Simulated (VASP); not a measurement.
Wanted: the native input for a VASP 6.6.1 run.

- Task: G0W0 quasiparticle levels
- Functional: r2SCAN
- Potentials or basis: VASP PAW PBE potentials, release 64 (B_GW, N_GW)
- Cutoff: 500 eV
- k mesh: 6 × 6 × 2
- Occupations: gaussian, width 0.01 eV
- Spin: no spin polarisation
- Dipole correction: no
- GW scheme: G0W0
- GW iterations: 1
- Cutoff of the response function: 60
- Frequency points: 48
- Empty bands: 49
- Further INCAR settings: ALGO = EVGW0; EDIFF = 1e-08; NBANDS = 57

Crystal: BN.

```
CELL_PARAMETERS angstrom
2.50084 0.00000 0.00000
-1.25042 2.16579 0.00000
0.00000 0.00000 6.89314
ATOMIC_POSITIONS crystal
B 0.33333 0.66667 0.25000
B 0.66667 0.33333 0.75000
N 0.66667 0.33333 0.25000
N 0.33333 0.66667 0.75000
```

These files were run (other wordings do the same):

POSCAR

```
BN
1.0
    2.5008381421      0.0000000000      0.0000000000
   -1.2504190710      2.1657893618      0.0000000000
    0.0000000000      0.0000000000      6.8931351828
B N
2 2
Direct
    0.3333333333      0.6666666667      0.2500000000
    0.6666666667      0.3333333333      0.7500000000
    0.6666666667      0.3333333333      0.2500000000
    0.3333333333      0.6666666667      0.7500000000
```

INCAR.step1

```
SYSTEM = BN
PREC = Accurate
ENCUT = 500
EDIFF = 1E-8
ISMEAR = 0
SIGMA = 0.01
LREAL = .FALSE.
LASPH = .TRUE.
NELM = 80
ALGO = Normal
LWAVE = .TRUE.
LCHARG = .FALSE.
METAGGA = R2SCAN
LMIXTAU = .TRUE.
```

INCAR.step2

```
SYSTEM = BN
PREC = Accurate
ENCUT = 500
EDIFF = 1E-8
ISMEAR = 0
SIGMA = 0.01
LREAL = .FALSE.
LASPH = .TRUE.
NELM = 1
ALGO = Exact
LWAVE = .TRUE.
LCHARG = .FALSE.
METAGGA = R2SCAN
LMIXTAU = .TRUE.
NBANDS = 57
LOPTICS = .TRUE.
ISTART = 1
```

INCAR.step3

```
SYSTEM = BN
PREC = Accurate
ENCUT = 500
EDIFF = 1E-8
ISMEAR = 0
SIGMA = 0.01
LREAL = .FALSE.
LASPH = .TRUE.
ALGO = EVGW0
LWAVE = .FALSE.
LCHARG = .FALSE.
METAGGA = R2SCAN
LMIXTAU = .TRUE.
NELMGW = 1
NBANDS = 57
ENCUTGW = 60.0
NOMEGA = 48
PRECFOCK = Fast
ISTART = 1
NBANDSGW = 16
```

KPOINTS

```
regular mesh
0
G
  6 6 2
  0 0 0
```

Potentials or basis: VASP PAW PBE potentials, release 64 (B_GW, N_GW).

Run with:

```console
$ cat potpaw_PBE.64/B_GW/POTCAR potpaw_PBE.64/N_GW/POTCAR > POTCAR
$ cp INCAR.step1 INCAR
$ mpirun -np 1 vasp_std > vasp.out
$ cp INCAR.step2 INCAR
$ mpirun -np 1 vasp_std > vasp.out
$ cp INCAR.step3 INCAR
$ mpirun -np 1 vasp_std > vasp.out
```

Results of the run:

```yaml
Band_gap_on_the_k_mesh_mean-field_level: 4.96 eV, indirect (least direct gap 5.40 eV)
Quasiparticle_gap: 6.04 eV
Least_direct_quasiparticle_gap: 6.59 eV
```

Caveat: the k points lie up to 0.48 Å⁻¹ apart; bands, screening cutoff and mesh are small and nothing is extrapolated, so the quasiparticle values aren't converged.

It took 93 s on 1 thread of Intel(R) Xeon(R) 6975P-C (Granite Rapids), on a shared host, peak memory 0.44 GiB.
